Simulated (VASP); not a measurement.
# MoS2 (P6_3/mmc) in VASP: single point with LDA

Aim: the single point of MoS2 with LDA.

Program: VASP 6.6.1. These are calculated values, not measurements. Logs are shortened: lines on timing, memory, paths and dates and some standing lists are left out, and cuts for length are marked.

## Step 1: The cell of the first run

Symmetry: P6_3/mmc, No. 194, hexagonal system. Conventional cell: a = 3.161 Å, b = 3.161 Å, c = 12.295 Å, α = 90.00°, β = 90.00°, γ = 120.00°. Within 3.2 Å of Mo (site symmetry -6m2) lie 6 S at 2.39 Å and 6 Mo at 3.16 Å. S (site symmetry 3m) has 3 Mo at 2.39 Å and 7 S at 3.08 to 3.16 Å within 3.2 Å.

## Step 2: Single point, LDA

The input, INCAR:

```
SYSTEM = MoS2
PREC = Accurate
ENCUT = 500
EDIFF = 1E-6
ISMEAR = 0
SIGMA = 0.01
LREAL = .FALSE.
LASPH = .TRUE.
NELM = 120
ALGO = Normal
ISIF = 2
LWAVE = .FALSE.
LCHARG = .FALSE.
GGA = CA
NBANDS = 35
GGA_COMPAT = .FALSE.
```

The input, KPOINTS:

```
regular mesh
0
G
  12 12 3
  0 0 0
```

The input, POSCAR:

```
MoS2
1.0
    3.1610000000      0.0000000000      0.0000000000
   -1.5805000000      2.7375063014      0.0000000000
    0.0000000000      0.0000000000     12.2950000000
Mo S
2 4
Direct
    0.3333333333      0.6666666667      0.2500000000
    0.6666666667      0.3333333333      0.7500000000
    0.3333333333      0.6666666667      0.6245607482
    0.6666666667      0.3333333333      0.1245607482
    0.3333333333      0.6666666667      0.8754392518
    0.6666666667      0.3333333333      0.3754392518
```

Potentials or basis: VASP PAW LDA potentials, release 64 (Mo_sv, S).

Launch:

```bash
$ cat potpaw_LDA.64/Mo_sv/POTCAR potpaw_LDA.64/S/POTCAR > POTCAR
$ mpirun -np 1 vasp_std > vasp.out
```

OUTCAR:

```text
SYSTEM = MoS2
   PREC = Accurate
   ENCUT = 500
   EDIFF = 1E-6
   ISMEAR = 0
   LREAL = .FALSE.
   LASPH = .TRUE.
   NELM = 120
   ISIF = 2
   GGA = CA

 ion  position               nearest neighbor table
   1  0.333  0.667  0.250-   4 2.39   6 2.39   4 2.39   6 2.39   4 2.39   6 2.39
   2  0.667  0.333  0.750-   3 2.39   5 2.39   3 2.39   5 2.39   3 2.39   5 2.39
   3  0.333  0.667  0.625-   2 2.39   2 2.39   2 2.39
   4  0.667  0.333  0.125-   1 2.39   1 2.39   1 2.39
   5  0.333  0.667  0.875-   2 2.39   2 2.39   2 2.39
   6  0.667  0.333  0.375-   1 2.39   1 2.39   1 2.39

  LATTYP: Found a hexagonal cell.
 ALAT       =     3.1610000000
 C/A-ratio  =     3.8895919013

  Lattice vectors:

 A1 = (   3.1610000000,   0.0000000000,   0.0000000000)
 A2 = (  -1.5805000000,   2.7375063014,   0.0000000000)
 A3 = (   0.0000000000,   0.0000000000,  12.2950000000)

Analysis of symmetry for initial positions (statically):
=====================================================================
 Subroutine PRICEL returns:
 Original cell was already a primitive cell.

 Routine SETGRP: Setting up the symmetry group for a
 hexagonal supercell.

 Subroutine GETGRP returns: Found 24 space group operations
 (whereof 12 operations were pure point group operations)
 out of a pool of 24 trial point group operations.

The static configuration has the point symmetry D_3d.
 The point group associated with its full space group is D_6h.

Analysis of symmetry for dynamics (positions and initial velocities):
=====================================================================
 Subroutine PRICEL returns:
 Original cell was already a primitive cell.

 Routine SETGRP: Setting up the symmetry group for a
 hexagonal supercell.

 Subroutine GETGRP returns: Found 24 space group operations
 (whereof 12 operations were pure point group operations)
 out of a pool of 24 trial point group operations.

The dynamic configuration has the point symmetry D_3d.
 The point group associated with its full space group is D_6h.

 Subroutine INISYM returns: Found 24 space group operations
 (whereof 12 operations are pure point group operations),
 and found     1 'primitive' translations

----------------------------------------------------------------------------------------

                                     Primitive cell

  volume of cell :     106.3918

  direct lattice vectors                    reciprocal lattice vectors
[... 98 lines left out ...]
   NSW    =      0    number of steps for IOM
   IBRION =     -1    ionic relax: 0-MD 1-quasi-New 2-CG
   NFREE  =      0    steps in history (QN), initial steepest desc. (CG)
   ISIF   =      2    stress and relaxation
   ISYM   =      2    0-nonsym 1-usesym 2-fastsym
   POTIM  = 0.5000    time-step for ionic-motion
   TEBEG  =    0.0;   TEEND  =   0.0 temperature during run
   PSTRESS=    0.0 pullay stress
   NELECT =      52.0000    total number of electrons
   NUPDOWN=      -1.0000    fix difference up-down
   EMIN   =  10.00;   EMAX   =-10.00  energy-range for DOS
   EFERMI =   0.00;   METHOD = LEGACY
   ISMEAR =     0;   SIGMA  =   0.01  broadening in eV -4-tet -1-fermi 0-gaus
   EFERMI_NEDOS =   21; number of points for ismear=-14 and -15
   IALGO  =     38    algorithm
   IMIX   =      4    mixing-type and parameters
     AMIX     =   0.40;   BMIX     =  1.00
     AMIX_MAG =   1.60;   BMIX_MAG =  1.00
  volume/ion in A,a.u.               =      17.73       119.66
  Fermi-wavevector in a.u.,A,eV,Ry     =   1.289555  2.436906 22.625839  1.662952
  Thomas-Fermi vector in A             =   2.421441
   LORBIT       =      0    0 simple, 1 ext, 2 COOP (PROOUT), +10 PAW based schemes
   GGA     = CA    functional components
   LHFCALC =     F    Hartree Fock is set to
   AEXX    =    0.0000 exact exchange contribution
   IVDW    =     0    specifies the selected vdW correction
   LEPSILON=     F    determine dielectric tensor
   LRPA    =     F    only Hartree local field effects (RPA)
 non-spin polarized calculation
 Gauss-broadening in eV      SIGMA  =   0.01
  energy-cutoff  :      500.00
  volume of cell :      106.39
 maximum number of plane-waves:      2715
 NGX is ok and might be reduce to    24

 number of electron      51.9999998 magnetization

 Free energy of the ion-electron system (eV)
  ---------------------------------------------------
  ext. energy  EPLUGINS =         0.00000000
  ---------------------------------------------------
  free energy    TOTEN  =       -48.92449535 eV

  energy without entropy =      -48.92449535  energy(sigma->0) =      -48.92449535

 E-fermi :   7.6482     XC(G=0): -11.1315

 val. band max:        7.5072418744   @ k =   0.0000   0.0000   0.0000
 cond. band min:       8.3359545971   @ k =   0.1667   0.1667   0.0000
 fundamental gap:      0.8287127227
 Fermi energy:         7.6481555275

 k-point     1 :       0.0000    0.0000    0.0000
  band No.  band energies     occupation
      1     -53.7080      2.00000
      2     -53.7080      2.00000
      3     -28.0732      2.00000
      4     -28.0731      2.00000
      5     -27.8328      2.00000
      6     -27.8328      2.00000
[... 901 lines left out ...]
     34      11.0612      0.00000
     35      14.0149      0.00000

 [... further k-points ...]

------------------------ aborting loop because EDIFF is reached ----------------------------------------

  FORCE on cell =-STRESS in cart. coord.  units (eV):
  Direction    XX          YY          ZZ          XY          YZ          ZX
  --------------------------------------------------------------------------------------
  -------------------------------------------------------------------------------------
  Total       -2.3512887     -2.3512887     -0.5683430      0.0000000     -0.0000000      0.0000000
  in kB      -35.4085702    -35.4085702     -8.5588018      0.0000000     -0.0000000      0.0000000
  external PRESSURE =     -26.4586474 kB  Pullay stress =       0.0000000 kB

 VOLUME and BASIS-vectors are now :
 -----------------------------------------------------------------------------
  energy-cutoff  :      500.00
  volume of cell :      106.39
      direct lattice vectors                 reciprocal lattice vectors
     3.161000000  0.000000000  0.000000000     0.316355584  0.182647981  0.000000000
    -1.580500000  2.737506301  0.000000000     0.000000000  0.365295963  0.000000000
     0.000000000  0.000000000 12.295000000     0.000000000  0.000000000  0.081333876

 POSITION                                       TOTAL-FORCE (eV/Angst)
 -----------------------------------------------------------------------------------
     -0.00000      1.82500      3.07375        -0.000000     -0.000000      0.000000
      1.58050      0.91250      9.22125         0.000000     -0.000000      0.000000
     -0.00000      1.82500      7.67897         0.000000      0.000000     -0.018005
      1.58050      0.91250      1.53147        -0.000000      0.000000     -0.018005
     -0.00000      1.82500     10.76353        -0.000000     -0.000000      0.018005
      1.58050      0.91250      4.61603        -0.000000      0.000000      0.018005
 -----------------------------------------------------------------------------------
    total drift:                               -0.000000      0.000000     -0.000000

  FREE ENERGIE OF THE ION-ELECTRON SYSTEM (eV)
  ---------------------------------------------------
  free  energy   TOTEN  =       -48.9244953547 eV

  energy  without entropy=      -48.9244953547  energy(sigma->0) =      -48.92449535
```

OSZICAR:

```text
N       E                     dE             d eps       ncg     rms          rms(c)
DAV:   1     0.453628222474E+03    0.45363E+03   -0.28492E+04  2948   0.137E+03
DAV:   2    -0.266142564430E+02   -0.48024E+03   -0.46355E+03  3116   0.375E+02
DAV:   3    -0.513844024621E+02   -0.24770E+02   -0.24280E+02  3222   0.773E+01
DAV:   4    -0.518721843121E+02   -0.48778E+00   -0.48673E+00  3127   0.111E+01
DAV:   5    -0.518810844681E+02   -0.89002E-02   -0.88986E-02  3146   0.150E+00    0.361E+01
DAV:   6    -0.496547907537E+02    0.22263E+01   -0.11710E+01  2987   0.233E+01    0.118E+01
DAV:   7    -0.492404255171E+02    0.41437E+00   -0.48103E+00  2951   0.150E+01    0.895E+00
DAV:   8    -0.489269479604E+02    0.31348E+00   -0.73052E-01  3022   0.619E+00    0.237E+00
DAV:   9    -0.489293516412E+02   -0.24037E-02   -0.63534E-02  3023   0.120E+00    0.924E-01
DAV:  10    -0.489247530972E+02    0.45985E-02   -0.21875E-02  2998   0.103E+00    0.328E-01
DAV:  11    -0.489246333359E+02    0.11976E-03   -0.13087E-03  2950   0.214E-01    0.138E-01
DAV:  12    -0.489245213521E+02    0.11198E-03   -0.20695E-04  2993   0.787E-02    0.110E-01
DAV:  13    -0.489244952566E+02    0.26095E-04   -0.14769E-04  3051   0.649E-02    0.138E-02
DAV:  14    -0.489244953547E+02   -0.98094E-07   -0.97167E-06  2610   0.186E-02
   1 F= -.48924495E+02 E0= -.48924495E+02  d E =-.757832E-91
```

stdout:

```text
POSCAR found type information on POSCAR MoS
 POSCAR found :  2 types and       6 ions
 scaLAPACK will be used
 LDA part: xc-table for (Slater(with rela. corr.)+CA(PZ))
 , standard interpolation
 POSCAR, INCAR and KPOINTS ok, starting setup
 FFT: planning ... GRIDC
 FFT: planning ... GRID_SOFT
 FFT: planning ... GRID
 WAVECAR not read
 entering main loop
```

It took 2.8 min on 1 thread of Intel Xeon (Emerald Rapids), shared host; peak memory 0.24 GiB.

Results:

```
Free energy            : -48.9245 eV
Pressure               : -2.6 GPa
Largest force          : 0.018 eV/Å
Band gap on the k mesh : 0.83 eV (least direct gap 1.64 eV)
```

Forces in eV/Å, atoms in the order of the input:
```
Mo   0.000  0.000  0.000
Mo   0.000  0.000  0.000
S    0.000  0.000 -0.018
S    0.000  0.000 -0.018
S    0.000  0.000  0.018
S    0.000  0.000  0.018
```

Stress tensor (GPa, compression positive):
```
-3.54  0.00  0.00
 0.00 -3.54  0.00
 0.00  0.00 -0.86
```
